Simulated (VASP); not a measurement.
# MnS (Fm-3m) in VASP: further runs

MnS is run at these levels: HSE06, PBEsol; tasks: single point.

Program: VASP 6.6.1. These are calculated values, not measurements. Logs are shortened: lines on timing, memory, paths and dates and some standing lists are left out, and cuts for length are marked.

### Step 1. The cell of the first run

Symmetry: Fm-3m, No. 225, cubic system. The conventional cell has a = 5.245 Å, b = 5.245 Å, c = 5.245 Å, α = 90.00°, β = 90.00°, γ = 90.00°. Mn (site symmetry m-3m) has 6 S at 2.62 Å within 3.5 Å. S (site symmetry m-3m) has 6 Mn at 2.62 Å within 3.5 Å.

### Step 2. Single point, HSE06, collinear spin, ferromagnetic start

Contents of POSCAR:

```
MnS
1.0
    0.0000000000      2.6227080170      2.6227080170
    2.6227080170      0.0000000000      2.6227080170
    2.6227080170      2.6227080170      0.0000000000
Mn S
1 1
Direct
    0.0000000000      0.0000000000      0.0000000000
    0.5000000000      0.5000000000      0.5000000000
```

Contents of INCAR.step1:

```
PREC = Accurate
ENCUT = 520
EDIFF = 1E-5
ISMEAR = -1
SIGMA = 0.05
LREAL = F
LASPH = T
NELM = 150
ALGO = Normal
ISIF = 2
LWAVE = T
ISPIN = 2
MAGMOM = 4 0
LORBIT = 11
LMAXMIX = 4
NBANDS = 20
GGA = PE
```

Contents of INCAR.step2:

```
PREC = Accurate
ENCUT = 520
EDIFF = 1E-6
ISMEAR = -1
SIGMA = 0.05
LREAL = F
LASPH = T
NELM = 150
ALGO = Normal
ISIF = 2
LWAVE = F
LCHARG = T
ISPIN = 2
MAGMOM = 4 0
LORBIT = 11
LMAXMIX = 4
GGA = PE
LHFCALC = T
HFSCREEN = 0.2079
PRECFOCK = Normal
LELF = T
LVHAR = T
NBANDS = 20
ISTART = 1
```

Contents of KPOINTS:

```
Automatic mesh
0
Gamma
  5 5 5
```

Potentials or basis: VASP PAW PBE potentials, release 64 (Mn_pv, S).

On the command line:

```bash
cat potpaw_PBE.64/Mn_pv/POTCAR potpaw_PBE.64/S/POTCAR > POTCAR
cp INCAR.step1 INCAR
mpirun -np 1 vasp_std > vasp.out
cp INCAR.step2 INCAR
mpirun -np 1 vasp_std > vasp.out
```

OUTCAR:

```text
PREC = Accurate
   ENCUT = 520
   EDIFF = 1E-6
   ISMEAR = -1
   LREAL = F
   LASPH = T
   NELM = 150
   ISIF = 2
   ISPIN = 2
   LORBIT = 11
   GGA = PE
   LHFCALC = T
   HFSCREEN = 0.2079
   PRECFOCK = Normal
   ISTART = 1

 ion  position               nearest neighbor table
   1  0.000  0.000  0.000-   2 2.62   2 2.62   2 2.62   2 2.62   2 2.62   2 2.62
   2  0.500  0.500  0.500-   1 2.62   1 2.62   1 2.62   1 2.62   1 2.62   1 2.62

  LATTYP: Found a face centered cubic cell.
 ALAT       =     5.2454160340

  Lattice vectors:

 A1 = (   0.0000000000,   2.6227080170,   2.6227080170)
 A2 = (   2.6227080170,   0.0000000000,   2.6227080170)
 A3 = (   2.6227080170,   2.6227080170,   0.0000000000)

Analysis of symmetry for initial positions (statically):
=====================================================================
 Subroutine PRICEL returns:
 Original cell was already a primitive cell.

 Routine SETGRP: Setting up the symmetry group for a
 face centered cubic supercell.

 Subroutine GETGRP returns: Found 48 space group operations
 (whereof 48 operations were pure point group operations)
 out of a pool of 48 trial point group operations.

The static configuration has the point symmetry O_h .

Analysis of symmetry for dynamics (positions and initial velocities):
=====================================================================
 Subroutine PRICEL returns:
 Original cell was already a primitive cell.

 Routine SETGRP: Setting up the symmetry group for a
 face centered cubic supercell.

 Subroutine GETGRP returns: Found 48 space group operations
 (whereof 48 operations were pure point group operations)
 out of a pool of 48 trial point group operations.

The dynamic configuration has the point symmetry O_h .

Analysis of structural, dynamic, and magnetic symmetry:
=====================================================================
 Subroutine PRICEL returns:
 Original cell was already a primitive cell.

 Routine SETGRP: Setting up the symmetry group for a
 face centered cubic supercell.

 Subroutine GETGRP returns: Found 48 space group operations
 (whereof 48 operations were pure point group operations)
 out of a pool of 48 trial point group operations.

The overall configuration has the point symmetry O_h .

 Subroutine INISYM returns: Found 48 space group operations
 (whereof 48 operations are pure point group operations),
 and found     1 'primitive' translations

----------------------------------------------------------------------------------------

                                     Primitive cell

  volume of cell :      36.0811

  direct lattice vectors                    reciprocal lattice vectors
     0.000000000  2.622708017  2.622708017    -0.190642648  0.190642648  0.190642648
     2.622708017  0.000000000  2.622708017     0.190642648 -0.190642648  0.190642648
     2.622708017  2.622708017  0.000000000     0.190642648  0.190642648 -0.190642648

  length of vectors
     3.709069248  3.709069248  3.709069248     0.330202752  0.330202752  0.330202752

  position of ions in fractional coordinates (direct lattice)
     0.000000000  0.000000000  0.000000000
     0.500000000  0.500000000  0.500000000

  ion indices of the primitive-cell ions
   primitive index   ion index
                 1           1
                 2           2

----------------------------------------------------------------------------------------

 KPOINTS: Automatic mesh

Automatic generation of k-mesh.
 Grid dimensions read from file:
 generate k-points for:    5    5    5

 Generating k-lattice:

  Cartesian coordinates                     Fractional coordinates (reciprocal lattice)
    -0.038128530  0.038128530  0.038128530     0.200000000  0.000000000  0.000000000
     0.038128530 -0.038128530  0.038128530     0.000000000  0.200000000  0.000000000
     0.038128530  0.038128530 -0.038128530     0.000000000  0.000000000  0.200000000

  Length of vectors
     0.066040550  0.066040550  0.066040550

  Shift w.r.t. Gamma in fractional coordinates (k-lattice)
     0.000000000  0.000000000  0.000000000

 Subroutine IBZKPT returns following result:
 ===========================================

 Found     10 irreducible k-points:

 Following reciprocal coordinates:
            Coordinates               Weight
  0.000000  0.000000  0.000000      1.000000
  0.200000  0.000000  0.000000      8.000000
  0.400000  0.000000  0.000000      8.000000
  0.200000  0.200000  0.000000      6.000000
  0.400000  0.200000  0.000000     24.000000
 -0.400000  0.200000  0.000000     24.000000
 -0.200000  0.200000  0.000000     12.000000
  0.400000  0.400000  0.000000      6.000000
 -0.400000  0.400000  0.000000     12.000000
 -0.400000  0.400000  0.200000     24.000000
   k-points           NKPTS =     10   k-points in BZ     NKDIM =    125   number of bands    NBANDS=     20
   number of dos      NEDOS =    301   number of ions     NIONS =      2
   total plane-waves  NPLWV =  21952
   dimension x,y,z NGX =    28 NGY =   28 NGZ =   28
   dimension x,y,z NGXF=    56 NGYF=   56 NGZF=   56
   ions per type =               1   1
   NGX,Y,Z   is equivalent  to a cutoff of  12.55, 12.55, 12.55 a.u.
   NGXF,Y,Z  is equivalent  to a cutoff of  25.10, 25.10, 25.10 a.u.
 SYSTEM =  unknown system
   PREC   = accura    normal or accurate (medium, high low for compatibility)
   ISTART =      1    job   : 0-new  1-cont  2-samecut
   ICHARG =      0    charge: 1-file 2-atom 10-const
   ISPIN  =      2    spin polarized calculation?
   LNONCOLLINEAR =      F non collinear calculations
   LSORBIT =      F    spin-orbit coupling
   LASPH  =      T    aspherical Exc in radial PAW
   ENCUT  =  520.0 eV  38.22 Ry    6.18 a.u.   6.90  6.90  6.90*2*pi/ulx,y,z
   NELM   =    150;   NELMIN=  2; NELMDL=  0     # of ELM steps
   EDIFF  = 0.1E-05   stopping-criterion for ELM
   LREAL  =      F    real-space projection
   EDIFFG = 0.1E-04   stopping-criterion for IOM
   NSW    =      0    number of steps for IOM
   IBRION =     -1    ionic relax: 0-MD 1-quasi-New 2-CG
   NFREE  =      0    steps in history (QN), initial steepest desc. (CG)
   ISIF   =      2    stress and relaxation
   ISYM   =      3    0-nonsym 1-usesym 2-fastsym
   POTIM  = 0.5000    time-step for ionic-motion
   TEBEG  =    0.0;   TEEND  =   0.0 temperature during run
   PSTRESS=    0.0 pullay stress
   NELECT =      19.0000    total number of electrons
   NUPDOWN=      -1.0000    fix difference up-down
   EMIN   =  10.00;   EMAX   =-10.00  energy-range for DOS
   EFERMI =   0.00;   METHOD = LEGACY
   ISMEAR =    -1;   SIGMA  =   0.05  broadening in eV -4-tet -1-fermi 0-gaus
   EFERMI_NEDOS =   21; number of points for ismear=-14 and -15
   IALGO  =     38    algorithm
   IMIX   =      1    mixing-type and parameters
     AMIX     =   0.40;   BMIX     =  1.00
     AMIX_MAG =   1.60;   BMIX_MAG =  1.00
  volume/ion in A,a.u.               =      18.04       121.74
  Fermi-wavevector in a.u.,A,eV,Ry     =   1.322004  2.498225 23.778827  1.747694
  Thomas-Fermi vector in A             =   2.451717
   LORBIT       =     11    0 simple, 1 ext, 2 COOP (PROOUT), +10 PAW based schemes
   GGA     = PE    functional components
   LHFCALC =     T    Hartree Fock is set to
   PRECFOCK=normal    Normal, Fast or Accurate (Low or Medium for compatibility)
   ENCUT4O =  -1.0   cutoff for four orbital integrals eV
   NKREDX  =     1    reduce k-point grid by
   NKREDY  =     1    reduce k-point grid by
   NKREDZ  =     1    reduce k-point grid by
   AEXX    =    0.2500 exact exchange contribution
   HFSCREEN=    0.2079 screening length (either q_TF or 0.3 A-1)
   HFSCREENC=   0.2079 screening length for correlation (either q_TF or 0.3 A-1)
   ENCUTFOCK=  -1.0 apply spherical cutoff to Coloumb kernel
   IVDW    =     0    specifies the selected vdW correction
   LEPSILON=     F    determine dielectric tensor
   LRPA    =     F    only Hartree local field effects (RPA)
 spin polarized calculation
  energy-cutoff  :      520.00
  volume of cell :       36.08
 maximum number of plane-waves:       990
  NGX = 24; NGY = 24; NGZ = 24

 number of electron      18.9999988 magnetization       4.9979163

 Free energy of the ion-electron system (eV)
  ---------------------------------------------------
  ext. energy  EPLUGINS =         0.00000000
  ---------------------------------------------------
  free energy    TOTEN  =       -20.44622245 eV

  energy without entropy =      -20.44622225  energy(sigma->0) =      -20.44622235

 E-fermi :   6.3065     XC(G=0):  -8.6819

 val. band max:        5.6166490459   @ k =  -0.2000   0.2000   0.0000
 cond. band min:       6.9434048441   @ k =   0.4000   0.4000   0.0000
 fundamental gap:      1.3267557982
 Fermi energy:         6.3064895738

 spin component 1

 k-point     1 :       0.0000    0.0000    0.0000
  band No.  band energies     occupation
      1     -49.1368      1.00000
      2     -49.1368      1.00000
      3     -49.1368      1.00000
      4      -9.8315      1.00000
      5       0.7824      1.00000
      6       0.7824      1.00000
[... 12 lines left out ...]
     19      18.8262      0.00000
[... 190 lines left out ...]
      3     -49.1388      1.00000
      4      -8.2623      1.00000
      5      -0.6608      1.00000
      6      -0.0430      1.00000
[... 12 lines left out ...]
     19      22.9660      0.00000
     20      23.6218      0.00000
 Fermi energy:         6.3064895738

 spin component 2

 k-point     1 :       0.0000    0.0000    0.0000
  band No.  band energies     occupation
      1     -42.4188      1.00000
      2     -42.4187      1.00000
      3     -42.4187      1.00000
      4      -9.4558      1.00000
      5       4.3974      1.00000
      6       4.3974      1.00000
[... 12 lines left out ...]
     19      20.7198      0.00000
[... 191 lines left out ...]
      4      -7.8906      1.00000
      5       0.4500      1.00000
      6       1.5520      1.00000
[... 12 lines left out ...]
     19      23.8069      0.00000
     20      24.4666      0.00000

------------------------ aborting loop because EDIFF is reached ----------------------------------------

  FORCE on cell =-STRESS in cart. coord.  units (eV):
  Direction    XX          YY          ZZ          XY          YZ          ZX
  --------------------------------------------------------------------------------------
  -------------------------------------------------------------------------------------
  Total       -0.0034937     -0.0034937     -0.0034937      0.0000000      0.0000000     -0.0000000
  in kB       -0.1551388     -0.1551388     -0.1551388      0.0000000      0.0000000     -0.0000000
  external PRESSURE =      -0.1551388 kB  Pullay stress =       0.0000000 kB

 VOLUME and BASIS-vectors are now :
 -----------------------------------------------------------------------------
  energy-cutoff  :      520.00
  volume of cell :       36.08
      direct lattice vectors                 reciprocal lattice vectors
     0.000000000  2.622708017  2.622708017    -0.190642648  0.190642648  0.190642648
     2.622708017  0.000000000  2.622708017     0.190642648 -0.190642648  0.190642648
     2.622708017  2.622708017  0.000000000     0.190642648  0.190642648 -0.190642648

 POSITION                                       TOTAL-FORCE (eV/Angst)
 -----------------------------------------------------------------------------------
      0.00000      0.00000      0.00000         0.000000      0.000000     -0.000000
      2.62271      2.62271      2.62271        -0.000000     -0.000000      0.000000
 -----------------------------------------------------------------------------------
    total drift:                                0.000000      0.000000     -0.000000

  FREE ENERGIE OF THE ION-ELECTRON SYSTEM (eV)
  ---------------------------------------------------
  free  energy   TOTEN  =       -20.4462224495 eV

  energy  without entropy=      -20.4462222460  energy(sigma->0) =      -20.44622235

 total charge

# of ion       s       p       d       tot
------------------------------------------
    1        0.205   6.159   4.877  11.242
    2        1.312   2.476   0.000   3.788
--------------------------------------------------
tot          1.517   8.635   4.877  15.030

 magnetization (x)

# of ion       s       p       d       tot
------------------------------------------
    1        0.042   0.032   4.491   4.564
    2        0.023   0.086   0.000   0.108
--------------------------------------------------
tot          0.064   0.117   4.491   4.673
```

Run time: 55 min. Hardware: 1 thread of AMD EPYC 7R43 (Zen 3), shared host; peak memory 0.26 GiB.

Results:

```
Free energy                                           : -20.4462 eV
Pressure                                              : 0.0 GPa
Band gap on the k mesh                                : 1.33 eV (least direct gap 3.45 eV)
Net moment                                            : 5.00 μB per cell
Site moments                                          : Mn +4.56; S +0.11 μB
Valence electrons inside the program's atomic spheres : Mn 11.24; S 3.79
```

Caveat: the PAW data sets were made with another functional, which shifts forces and pressure a little; an odd mesh through Γ misses points on the zone boundary, where band edges can lie; a cell with one magnetic atom can't hold antiferromagnetic order, which such compounds often take.

### Step 3. Single point, PBEsol

This run uses another cell than the first one, of 17.67 Å³/atom.

Contents of INCAR:

```
PREC = Accurate
ENCUT = 520
EDIFF = 1E-6
ISMEAR = -1
SIGMA = 0.05
LREAL = False
LASPH = True
NELM = 100
ALGO = Normal
ISIF = 2
LWAVE = False
LCHARG = True
GGA = PS
LELF = True
LVHAR = True
NBANDS = 16
```

Contents of KPOINTS:

```
regular mesh
0
Gamma
  9 9 9
```

Contents of POSCAR:

```
MnS
1.0
    0.0000000000      2.6045000000      2.6045000000
    2.6045000000      0.0000000000      2.6045000000
    2.6045000000      2.6045000000      0.0000000000
Mn S
1 1
Direct
    0.0000000000      0.0000000000      0.0000000000
    0.5000000000      0.5000000000      0.5000000000
```

Potentials or basis: VASP PAW PBE potentials, release 64 (Mn_pv, S).

On the command line:

```bash
cat potpaw_PBE.64/Mn_pv/POTCAR potpaw_PBE.64/S/POTCAR > POTCAR
mpirun -np 1 vasp_std > vasp.out
```

Wall time 39 s (1 thread of Intel Xeon 8259CL, shared host); peak memory 0.16 GiB.

It converged, with:

- Free energy: -12.7668 eV
- Pressure: -27.6 GPa
- Band gap on the k mesh: zero (an odd number of electrons rules out a gap without spin polarisation)

Levels at points of the mesh, in eV from the Fermi level:
```csv
k point,band 5,band 6,band 7,band 8,band 9,band 10,band 11,band 12,band 13,band 14
"(0.00, 0.00, 0.00)",-1.62,-1.62,-1.62,-0.87,-0.87,-0.87,-0.85,-0.85,2.49,9.49
```

Caveat: the cell stands under tension; the PAW data sets were made with another functional, which shifts forces and pressure a little; the run has no spin polarisation; semilocal functionals often make such compounds metallic where correlation or magnetic order opens a gap, which also shifts bond lengths. Spin polarisation is off, so any magnetic state and its effect on volume and gap are missing.
